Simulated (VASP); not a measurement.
# Mg (P6_3/mmc) in VASP: a series of runs

The runs below take Mg through single point, relaxation of cell and atoms, with LDA.

Program: VASP 6.6.1. These are calculated values, not measurements. Logs are shortened: lines on timing, memory, paths and dates and some standing lists are left out, and cuts for length are marked.

**1. The cell of the first run**

It takes space group P6_3/mmc (No. 194, hexagonal). The conventional cell has a = 3.048 Å, b = 3.048 Å, c = 9.912 Å, α = 90.00°, β = 90.00°, γ = 120.00°. Within 4.0 Å of Mg (site symmetry -3m) lie 12 Mg at 3.04 to 3.05 Å. Mg (site symmetry -6m2) has 12 Mg at 3.04 to 3.05 Å within 4.0 Å.

**2. Single point, LDA (19.94 Å³/atom)**

Contents of INCAR:

```
PREC     = Accurate       # precision mode
ENCUT    = 520            # plane-wave cutoff, eV
EDIFF    = 1E-7           # SCF threshold, eV
ISMEAR   = -1             # smearing method
SIGMA    = 0.1            # smearing width, eV
LREAL    = F              # projectors in reciprocal space
LASPH    = T              # aspherical terms in the spheres
NELM     = 80             # most SCF steps
ALGO     = Normal         # electronic algorithm
ISIF     = 2              # what is computed and relaxed
LWAVE    = F              # write WAVECAR
LCHARG   = F              # write CHGCAR
GGA      = CA             # functional
NBANDS   = 12             # bands
```

Contents of KPOINTS:

```
Automatic mesh
0
Gamma
  13 13 4
```

Contents of POSCAR:

```
Mg
1.0
    3.0478379578      0.0000000000      0.0000000000
   -1.5239189789      2.6395050981      0.0000000000
    0.0000000000      0.0000000000      9.9122909167
Mg
4
Direct
    0.0000000000      1.0000000000      0.0000000000
    1.0000000000      1.0000000000      0.5000000000
    0.3333333333      0.6666666667      0.2500000000
    0.6666666667      0.3333333333      0.7500000000
```

Potentials or basis: VASP PAW LDA potentials, release 64 (Mg).

Started as:

```sh
$ cat potpaw_LDA.64/Mg/POTCAR > POTCAR
$ mpirun -np 1 vasp_std > vasp.out
```

OUTCAR:

```text
PREC = Accurate
   ENCUT = 520
   EDIFF = 1E-7
   ISMEAR = -1
   LREAL = F
   LASPH = T
   NELM = 80
   ISIF = 2
   GGA = CA

 ion  position               nearest neighbor table
   1  0.000  0.000  0.000-   3 3.04   4 3.04   4 3.04   3 3.04   4 3.04   3 3.04
   2  0.000  0.000  0.500-   3 3.04   4 3.04   4 3.04   3 3.04   4 3.04   3 3.04
   3  0.333  0.667  0.250-   1 3.04   2 3.04   1 3.04   2 3.04   1 3.04   2 3.04
   4  0.667  0.333  0.750-   1 3.04   2 3.04   1 3.04   2 3.04   1 3.04   2 3.04

  LATTYP: Found a hexagonal cell.
 ALAT       =     3.0478379578
 C/A-ratio  =     3.2522368492

  Lattice vectors:

 A1 = (   3.0478379578,   0.0000000000,   0.0000000000)
 A2 = (  -1.5239189789,   2.6395050981,   0.0000000000)
 A3 = (   0.0000000000,   0.0000000000,   9.9122909167)

Analysis of symmetry for initial positions (statically):
=====================================================================
 Subroutine PRICEL returns:
 Original cell was already a primitive cell.

 Routine SETGRP: Setting up the symmetry group for a
 hexagonal supercell.

 Subroutine GETGRP returns: Found 24 space group operations
 (whereof 12 operations were pure point group operations)
 out of a pool of 24 trial point group operations.

The static configuration has the point symmetry D_3d.
 The point group associated with its full space group is D_6h.

Analysis of symmetry for dynamics (positions and initial velocities):
=====================================================================
 Subroutine PRICEL returns:
 Original cell was already a primitive cell.

 Routine SETGRP: Setting up the symmetry group for a
 hexagonal supercell.

 Subroutine GETGRP returns: Found 24 space group operations
 (whereof 12 operations were pure point group operations)
 out of a pool of 24 trial point group operations.

The dynamic configuration has the point symmetry D_3d.
 The point group associated with its full space group is D_6h.

 Subroutine INISYM returns: Found 24 space group operations
 (whereof 12 operations are pure point group operations),
 and found     1 'primitive' translations

----------------------------------------------------------------------------------------

                                     Primitive cell

  volume of cell :      79.7422

  direct lattice vectors                    reciprocal lattice vectors
     3.047837958  0.000000000  0.000000000     0.328101433  0.189429450  0.000000000
    -1.523918979  2.639505098  0.000000000     0.000000000  0.378858901  0.000000000
[... 102 lines left out ...]
   EMIN   =  10.00;   EMAX   =-10.00  energy-range for DOS
   EFERMI =   0.00;   METHOD = LEGACY
   ISMEAR =    -1;   SIGMA  =   0.10  broadening in eV -4-tet -1-fermi 0-gaus
   EFERMI_NEDOS =   21; number of points for ismear=-14 and -15
   IALGO  =     38    algorithm
   IMIX   =      4    mixing-type and parameters
     AMIX     =   0.40;   BMIX     =  1.00
     AMIX_MAG =   1.60;   BMIX_MAG =  1.00
  volume/ion in A,a.u.               =      19.94       134.53
  Fermi-wavevector in a.u.,A,eV,Ry     =   0.760692  1.437499  7.873037  0.578652
  Thomas-Fermi vector in A             =   1.859766
   LORBIT       =      0    0 simple, 1 ext, 2 COOP (PROOUT), +10 PAW based schemes
   GGA     = CA    functional components
   LHFCALC =     F    Hartree Fock is set to
   AEXX    =    0.0000 exact exchange contribution
   IVDW    =     0    specifies the selected vdW correction
   LEPSILON=     F    determine dielectric tensor
   LRPA    =     F    only Hartree local field effects (RPA)
 non-spin polarized calculation
  energy-cutoff  :      520.00
  volume of cell :       79.74
 maximum number of plane-waves:      2184
 NGX is ok and might be reduce to    24

 number of electron       8.0000000 magnetization

 Free energy of the ion-electron system (eV)
  ---------------------------------------------------
  ext. energy  EPLUGINS =         0.00000000
  ---------------------------------------------------
  free energy    TOTEN  =        -7.16450904 eV

  energy without entropy =       -7.10014904  energy(sigma->0) =       -7.13232904

 E-fermi :   3.2904     XC(G=0):  -9.1466

 val. band max:        3.2516751997   @ k =   0.4615   0.0000   0.0000
 cond. band min:       3.2958574369   @ k =   0.4615   0.0000   0.0000
 fundamental gap:      0.0441822372
 Fermi energy:         3.2904166515

 k-point     1 :       0.0000    0.0000    0.0000
  band No.  band energies     occupation
      1      -4.3038      2.00000
      2      -2.7838      2.00000
      3      -2.7812      2.00000
      4       1.3465      2.00000
      5       1.9597      2.00000
      6       8.6515      0.00000
      7       8.6626      0.00000
      8      15.0314      0.00000
      9      15.0314      0.00000
     10      15.2142      0.00000
     11      15.2142      0.00000
     12      15.7761      0.00000
[... 331 lines left out ...]
 k-point    24 :       0.1538    0.0000    0.2500
  band No.  band energies     occupation
      1      -3.6976      2.00000
      2      -2.9390      2.00000
      3      -1.4430      2.00000
      4       0.7385      2.00000
      5       3.6716      0.04325
      6       7.0980      0.00000
      7      10.2922      0.00000
      8      10.9892      0.00000
      9      11.3366      0.00000
     10      12.2995      0.00000
     11      12.9850      0.00000
     12      13.4995      0.00000

 [... further k-points ...]

------------------------ aborting loop because EDIFF is reached ----------------------------------------

  FORCE on cell =-STRESS in cart. coord.  units (eV):
  Direction    XX          YY          ZZ          XY          YZ          ZX
  --------------------------------------------------------------------------------------
  -------------------------------------------------------------------------------------
  Total        1.8380772      1.8380772      1.7564413      0.0000000     -0.0000000      0.0000000
  in kB       36.9305616     36.9305616     35.2903368      0.0000000     -0.0000000      0.0000000
  external PRESSURE =      36.3838200 kB  Pullay stress =       0.0000000 kB

 VOLUME and BASIS-vectors are now :
 -----------------------------------------------------------------------------
  energy-cutoff  :      520.00
  volume of cell :       79.74
      direct lattice vectors                 reciprocal lattice vectors
     3.047837958  0.000000000  0.000000000     0.328101433  0.189429450  0.000000000
    -1.523918979  2.639505098  0.000000000     0.000000000  0.378858901  0.000000000
     0.000000000  0.000000000  9.912290917     0.000000000  0.000000000  0.100884852

 POSITION                                       TOTAL-FORCE (eV/Angst)
 -----------------------------------------------------------------------------------
      0.00000      0.00000      0.00000         0.000000     -0.000000      0.000000
      0.00000      0.00000      4.95615        -0.000000     -0.000000      0.000000
     -0.00000      1.75967      2.47807        -0.000000      0.000000     -0.000000
      1.52392      0.87984      7.43422         0.000000     -0.000000      0.000000
 -----------------------------------------------------------------------------------
    total drift:                                0.000000     -0.000000      0.000000

  FREE ENERGIE OF THE ION-ELECTRON SYSTEM (eV)
  ---------------------------------------------------
  free  energy   TOTEN  =        -7.1645090428 eV

  energy  without entropy=       -7.1001490449  energy(sigma->0) =       -7.13232904
```

stdout:

```text
POSCAR found type information on POSCAR Mg
 POSCAR found :  1 types and       4 ions
 scaLAPACK will be used
 LDA part: xc-table for (Slater(with rela. corr.)+CA(PZ))
 , standard interpolation
 POSCAR, INCAR and KPOINTS ok, starting setup
 FFT: planning ... GRIDC
 FFT: planning ... GRID_SOFT
 FFT: planning ... GRID
 WAVECAR not read
 entering main loop
```

Run time: 32 s. Hardware: 1 thread of Intel Xeon 8481C, shared host; peak memory 0.2 GiB.

Results:

```
Free energy            : -7.1645 eV
Pressure               : 3.6 GPa
Band gap on the k mesh : zero (bands 4 and 5 overlap by 2.48 eV)
```

Stress tensor (GPa, compression positive):
```
3.69 0.00 0.00
0.00 3.69 0.00
0.00 0.00 3.53
```

Levels at points of the mesh, in eV from the Fermi level:
| k point | band 2 | band 3 | band 4 | band 5 | band 6 | band 7 |
| --- | --- | --- | --- | --- | --- | --- |
| (0.00, 0.00, 0.00) | -6.07 | -6.07 | -1.94 | -1.33 | 5.36 | 5.37 |
| (0.00, 0.00, 0.50) | -7.21 | -4.21 | -4.21 | 1.58 | 1.58 | 9.63 |

Caveat: the cell stands under pressure.

**3. Relaxation of cell and atoms, LDA**

This run uses another cell than the first one, of 23.24 Å³/atom.

Contents of INCAR:

```
ALGO = Normal
EDIFF = 1E-6
EDIFFG = -0.01
ENCUT = 600
GGA = CA
IBRION = 2
ISIF = 3
ISMEAR = -1
LASPH = T
LCHARG = F
LREAL = F
LWAVE = F
NELM = 60
NSW = 80
PREC = Accurate
SIGMA = 0.1
```

Contents of KPOINTS:

```
k-points
0
Gamma
  11 11 3
```

Contents of POSCAR:

```
Mg
1.0
    3.2030520135      0.0000000000      0.0000000000
   -1.6015260067      2.7739244133      0.0000000000
    0.0000000000      0.0000000000     10.4611678760
Mg
4
Direct
    0.0000000000      0.0000000000      0.0000000000
    0.0000000000      0.0000000000      0.5000000000
    0.3333333333      0.6666666667      0.2500000000
    0.6666666667      0.3333333333      0.7500000000
```

Potentials or basis: VASP PAW LDA potentials, release 64 (Mg).

Started as:

```sh
$ cat potpaw_LDA.64/Mg/POTCAR > POTCAR
$ mpirun -np 1 vasp_std > vasp.out
```

OUTCAR:

```text
EDIFF = 1E-6
   EDIFFG = -0.01
   ENCUT = 600
   GGA = CA
   IBRION = 2
   ISIF = 3
   ISMEAR = -1
   LASPH = T
   LREAL = F
   NELM = 60
   NSW = 80
   PREC = Accurate

 ion  position               nearest neighbor table
   1  0.000  0.000  0.000-   3 3.20   4 3.20   3 3.20   4 3.20   4 3.20   3 3.20
   2  0.000  0.000  0.500-   3 3.20   4 3.20   3 3.20   4 3.20   4 3.20   3 3.20
   3  0.333  0.667  0.250-   1 3.20   2 3.20   1 3.20   2 3.20   1 3.20   2 3.20
   4  0.667  0.333  0.750-   1 3.20   2 3.20   1 3.20   2 3.20   1 3.20   2 3.20

  LATTYP: Found a hexagonal cell.
 ALAT       =     3.2030520135
 C/A-ratio  =     3.2660000000

  Lattice vectors:

 A1 = (   3.2030520135,   0.0000000000,   0.0000000000)
 A2 = (  -1.6015260067,   2.7739244133,   0.0000000000)
 A3 = (   0.0000000000,   0.0000000000,  10.4611678760)

Analysis of symmetry for initial positions (statically):
=====================================================================
 Subroutine PRICEL returns:
 Original cell was already a primitive cell.

 Routine SETGRP: Setting up the symmetry group for a
 hexagonal supercell.

 Subroutine GETGRP returns: Found 24 space group operations
 (whereof 12 operations were pure point group operations)
 out of a pool of 24 trial point group operations.

The static configuration has the point symmetry D_3d.
 The point group associated with its full space group is D_6h.

Analysis of symmetry for dynamics (positions and initial velocities):
[... 315 lines left out ...]
--------------------------------------- Ionic step        5  -------------------------------------------

 number of electron       8.0000000 magnetization

 Free energy of the ion-electron system (eV)
  ---------------------------------------------------
  ext. energy  EPLUGINS =         0.00000000
  ---------------------------------------------------
  free energy    TOTEN  =        -7.26672998 eV

  energy without entropy =       -7.22733073  energy(sigma->0) =       -7.24703035

 E-fermi :   2.8115     XC(G=0):  -8.8970

 val. band max:        2.7354805686   @ k =   0.3636   0.2727   0.0000
 cond. band min:       2.8958020018   @ k =   0.1818   0.1818   0.0000
 fundamental gap:      0.1603214332
 Fermi energy:         2.8115359786

 k-point     1 :       0.0000    0.0000    0.0000
  band No.  band energies     occupation
      1      -4.3867      2.00000
      2      -2.9409      2.00000
      3      -2.9388      2.00000
      4       1.0476      2.00000
      5       1.5282      1.99999
      6       7.9882      0.00000
      7       7.9981      0.00000
      8      14.1642      0.00000
[... 243 lines left out ...]
 k-point    24 :       0.1818    0.0909    0.3333
  band No.  band energies     occupation
      1      -3.0428      2.00000
      2      -2.5651      2.00000
      3      -0.6812      2.00000
      4       0.7000      2.00000
      5       4.3294      0.00000
      6       6.4093      0.00000
      7       7.7085      0.00000
      8       8.1164      0.00000

 [... further k-points ...]

------------------------ aborting loop because EDIFF is reached ----------------------------------------

  FORCE on cell =-STRESS in cart. coord.  units (eV):
  Direction    XX          YY          ZZ          XY          YZ          ZX
  --------------------------------------------------------------------------------------
  -------------------------------------------------------------------------------------
  Total        0.0270694      0.0270694     -0.0112688      0.0000000      0.0000000     -0.0000000
  in kB        0.5048251      0.5048251     -0.2101543      0.0000000      0.0000000     -0.0000000
  external PRESSURE =       0.2664986 kB  Pullay stress =       0.0000000 kB
[... 19 lines left out ...]
  FREE ENERGIE OF THE ION-ELECTRON SYSTEM (eV)
  ---------------------------------------------------
  free  energy   TOTEN  =        -7.2667299814 eV

  energy  without entropy=       -7.2273307254  energy(sigma->0) =       -7.24703035

 reached required accuracy - stopping structural energy minimisation
```

CONTCAR:

```text
Mg
   1.00000000000000
     3.1235823917803303   -0.0000000000014344   -0.0000000000000000
    -1.5617911958426480    2.7051017020648693    0.0000000000000000
     0.0000000000000000    0.0000000000000000   10.1674587229669289
  Mg
     4
Direct
     0.0000000000000000    0.0000000000000000    0.0000000000000000
     0.0000000000000000    0.0000000000000000    0.5000000000000000
     0.3333333332999970    0.6666666667000030    0.2500000000000000
     0.6666666667000030    0.3333333332999970    0.7500000000000000

  0.00000000E+00  0.00000000E+00  0.00000000E+00
  0.00000000E+00  0.00000000E+00  0.00000000E+00
  0.00000000E+00  0.00000000E+00  0.00000000E+00
  0.00000000E+00  0.00000000E+00  0.00000000E+00
```

Run time: 25 s. Hardware: 1 thread of Intel Xeon 8481C, shared host; peak memory 0.21 GiB.

What came out:

* Free energy: -7.2667 eV
* Relaxed volume: 21.48 Å³/atom
* Relaxed cell: a = 3.124 Å, b = 3.124 Å, c = 10.167 Å, α = 90.00°, β = 90.00°, γ = 120.00°
* Space group after relaxing (to 0.1 Å): P6_3/mmc (No. 194)
* Energy gained by relaxing: 15.8 meV/atom
* Ionic steps: 5
* Pressure after relaxing: 0.0 GPa
* Band gap on the k mesh: zero (bands 4 and 5 overlap by 2.24 eV)

The path:
```csv
step,energy change (eV),largest force (eV/Å),pressure (GPa),volume (Å³)
1,0.0000,0.0000,-2.71,92.95
2,-0.0585,0.0000,-0.81,87.77
3,-0.0631,0.0000,-0.04,86.04
4,-0.0631,0.0000,0.03,85.91
5,-0.0632,0.0000,0.03,85.91
```

Final structure:
```
Mg
1.0
     3.12358    0.00000    0.00000
    -1.56179    2.70510    0.00000
     0.00000    0.00000   10.16746
Mg
4
Direct
  0.00000 0.00000 0.00000
  0.00000 0.00000 0.50000
  0.33333 0.66667 0.25000
  0.66667 0.33333 0.75000
```

Levels at points of the mesh, in eV from the Fermi level:
| k point | band 1 | band 2 | band 3 | band 4 | band 5 | band 6 | band 7 | band 8 |
| --- | --- | --- | --- | --- | --- | --- | --- | --- |
| (0.00, 0.00, 0.00) | -7.20 | -5.75 | -5.75 | -1.76 | -1.28 | 5.18 | 5.19 | 11.35 |

**4. Single point, LDA (20.80 Å³/atom)**

This run uses another cell than the first one, of 20.80 Å³/atom.

Contents of INCAR:

```
ALGO = Normal
EDIFF = 1E-6
ENCUT = 520
GGA = CA
ISIF = 2
ISMEAR = -1
LASPH = T
LCHARG = F
LREAL = F
LWAVE = F
NBANDS = 12
NELM = 80
PREC = Accurate
SIGMA = 0.1
```

Contents of KPOINTS:

```
k-points
0
Gamma
  13 13 4
```

Contents of POSCAR:

```
Mg
1.0
    3.0913843834      0.0000000000      0.0000000000
   -1.5456921917      2.6772174089      0.0000000000
    0.0000000000      0.0000000000     10.0539142067
Mg
4
Direct
    0.0000000000      1.0000000000      0.0000000000
    1.0000000000      1.0000000000      0.5000000000
    0.3333333333      0.6666666667      0.2500000000
    0.6666666667      0.3333333333      0.7500000000
```

Started as:

```sh
$ cat potpaw_LDA.64/Mg/POTCAR > POTCAR
$ mpirun -np 1 vasp_std > vasp.out
```

Run time: 21 s. Hardware: 1 thread of Intel Xeon 8481C, shared host; peak memory 0.2 GiB.

It converged, with:

```yaml
Free_energy: -7.2195 eV
Pressure: 1.5 GPa
Band_gap_on_the_k_mesh: zero (bands 4 and 5 overlap by 2.48 eV)
```

Stress tensor (GPa, compression positive):
```
1.54 0.00 0.00
0.00 1.54 0.00
0.00 0.00 1.44
```

Levels at points of the mesh, in eV from the Fermi level:
```
           k point  band 1  band 2  band 3  band 4  band 5  band 6  band 7  band 8
(0.00, 0.00, 0.00)   -7.40   -5.92   -5.92   -1.87   -1.33    5.23    5.24   11.48
(0.00, 0.00, 0.50)   -7.03   -7.03   -4.11   -4.11    1.54    1.54    9.41    9.41
```

**5. Summary**

```tsv
task	cell	k mesh	cutoff (eV)	gap on the mesh (eV)	pressure (GPa)
single point	a = 3.048, b = 3.048, c = 9.912 Å, angles 90.0, 90.0, 120.0°, 4 atoms	13 × 13 × 4	520	none	3.6
relaxation of cell and atoms	relaxed from a = 3.203, b = 3.203, c = 10.461 Å, angles 90.0, 90.0, 120.0°, 4 atoms	11 × 11 × 3	600	none	0.0
single point	a = 3.091, b = 3.091, c = 10.054 Å, angles 90.0, 90.0, 120.0°, 4 atoms	13 × 13 × 4	520	none	1.5
```

Alike in all rows: level LDA; potentials or basis VASP PAW LDA potentials, release 64 (Mg); no spin polarisation; smearing fermi-dirac 0.1 eV.

Caveats: the cell stands under pressure (at least some runs).

Total energies depend on the potentials used, so only differences within one code and one set of settings carry meaning.

The gap in the log of VASP goes by the Fermi energy; the results here count the filled bands.